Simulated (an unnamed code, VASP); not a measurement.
**Two plane-wave programs on P**

```
P
1.0
     5.50300    0.00000    0.00000
    -1.99327   10.70009    0.00000
    -1.88123   -1.26579   10.78810
P
24
Cartesian
  -0.8267 -0.9524 7.2894
  2.4552 10.3867 3.4987
  1.8484 1.2307 5.8352
  -0.2199 8.2036 4.9529
  0.4858 0.3054 2.0441
  1.1427 9.1289 8.7440
  2.4763 3.3371 6.0402
  -0.8478 6.0972 4.7479
  3.1497 3.2120 0.2626
  -1.5212 6.2223 10.5255
  -0.3621 -0.9575 9.4466
  1.9906 10.3918 1.3415
  0.8544 2.5441 7.3117
  0.7741 6.8902 3.4764
  0.5115 2.8497 5.1554
  1.1170 6.5846 5.6327
  -0.5435 3.7589 1.4032
  2.1720 5.6754 9.3849
  -1.7519 0.5467 8.6276
  3.3804 8.8876 2.1605
  3.1878 5.0724 1.4533
  -1.5593 4.3619 9.3348
  3.1368 3.1112 2.4685
  -1.5083 6.3231 8.3196
```

Alike in both runs: task electric field gradients; functional LDA; k mesh 6 × 3 × 3; occupations fermi-dirac, width 0.02 eV; no spin polarisation.

|  | VASP | unnamed code |
| --- | --- | --- |
| version | VASP 6.6.1 | unnamed code |
| potentials or method | VASP PAW LDA potentials, release 64 (P) | plane-wave PAW, scalar-relativistic |
| plane-wave cutoff (eV) | 520 | 420 |
| valence electrons in the cell | 120 | 120 |

The unnamed code gave:

```
gap on the k mesh at the Fermi level (eV)                     : 2.81
pressure (GPa)                                                : -2.0
traceless stress, the component that is largest in VASP (GPa) : 0.13
rms of the force components (eV/Å)                            : 0.136
size of Vzz on the site where it differs most (V/Å²)          : 5.4
```

**Question.** Which values does VASP return?

**Answer.** gap on the k mesh at the Fermi level (eV): 2.81; pressure (GPa): -2.3; traceless stress, the component that is largest in VASP (GPa): 0.13; rms of the force components (eV/Å): 0.200; size of Vzz on the site where it differs most (V/Å²): 1.8.

LDA's correlation is that of Perdew and Zunger in VASP and of Perdew and Wang (1992) in the unnamed code. Atom by atom the forces differ by 0.064 eV/Å (rms over components).

Cost of the runs:

|  | VASP | unnamed code |
| --- | --- | --- |
| wall time | not given | 23 s |
| run on | 4 cores (one MPI rank each) | 4 threads |
| processor | AMD EPYC 9R45 (Zen 5) | Intel Xeon 6975P-C (Granite Rapids) |
| launch command | `mpirun -np 4 vasp_std > vasp.out` | `dft run input.yaml --threads 4 --pin off --max-ram 8192MiB --backend cpu --events-out ev --progress --plain --runs-dir out` |

Each time is that of a single run on a shared host, so it is rough. A run may also have computed things that aren't shown. The unnamed code was a development build. These times show the scale of the cost.
